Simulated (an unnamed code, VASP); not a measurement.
## In in VASP and in the unnamed code

```xyz
1
Lattice="0.0000 2.3557 2.3557 2.3557 0.0000 2.3557 2.3557 2.3557 0.0000" Properties=species:S:1:pos:R:3 pbc="T T T"
In    0.0000    0.0000    0.0000
```

Alike in both runs: task relaxation of cell and atoms; functional BLYP; k mesh 12 × 12 × 12; occupations fermi-dirac, width 0.1 eV; no spin polarisation.

```csv
,VASP,unnamed code
version,VASP 6.6.1,unnamed code
potentials or method,"VASP PAW PBE potentials, release 64 (In_d), cutoff 600 eV","plane waves (420 eV) with PAW, scalar-relativistic"
valence electrons in the cell,13,13
```

VASP gave:

```
relaxed volume (Å³/atom)                                     : 31.03
relaxed cell length with the largest relative difference (Å) : 3.527
```

Task: Which values does the unnamed code return?

Result: Relaxed volume (Å³/atom): 31.08; relaxed cell length with the largest relative difference (Å): 3.529.

VASP's potentials were made for PBE, not for BLYP.

Noted on VASP's run: the volume moved by over 15 %.

How long it took:

|  | VASP | unnamed code |
| --- | --- | --- |
| wall time | not given | 1.8 s |
| run on | 1 core | 2 threads |
| processor | Intel Xeon 6975P-C | Intel Xeon 6975P-C (Granite Rapids) |
| launch command | `mpirun -np 1 vasp_std > vasp.out` | `dft run input.yaml --threads 2 --pin off --max-ram 5120MiB --backend cpu --events-out ev --progress --plain --runs-dir out` |

Each run was timed once on a shared host, so it is rough. The unnamed code's time covers its whole relaxation, of 5 steps. The unnamed code was a development build. These times show the scale of the cost.
